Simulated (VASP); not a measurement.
Input of a VASP 6.6.1 run:

INCAR

```
PREC = Accurate
ENCUT = 520
EDIFF = 1E-6
ISMEAR = -1
SIGMA = 0.06122561905347299
LREAL = False
LASPH = True
NELM = 100
ALGO = Normal
ISIF = 2
LWAVE = False
LCHARG = False
GGA = PE
NBANDS = 20
```

The input KPOINTS:

```
regular mesh
0
Gamma
  21 21 21
```

File POSCAR:

```
MnO2
1.0
    0.0000000000      2.2627424124      2.2627424124
    2.2627424124      0.0000000000      2.2627424124
    2.2627424124      2.2627424124      0.0000000000
Mn O
1 2
Direct
    0.0000000000      0.0000000000      0.0000000000
    0.2500000000      0.2500000000      0.2500000000
    0.7500000000      0.7500000000      0.7500000000
```

Potentials or basis: VASP PAW PBE potentials, release 64 (Mn_pv, O).

Run with:

```bash
$ cat potpaw_PBE.64/Mn_pv/POTCAR potpaw_PBE.64/O/POTCAR > POTCAR
$ mpirun -np 1 vasp_std > vasp.out
```

(1) Predict the pressure.

(2) Estimate the band gap on the k mesh.

Answers

(1) 20.9 GPa.

(2) zero (an odd number of electrons rules out a gap without spin polarisation).

Caveat: the cell stands under pressure; an odd number of electrons without spin polarisation forces a metal; a magnetic or distorted state may lie lower; the run has no spin polarisation; semilocal functionals often make such compounds metallic where correlation or magnetic order opens a gap, which also shifts bond lengths.

Run time: the PBE single point behind this (3 atoms in its input) needed 2.8 min of wall time on one MPI rank of Intel Xeon 8259CL. The host was shared with other jobs, which can slow a run.
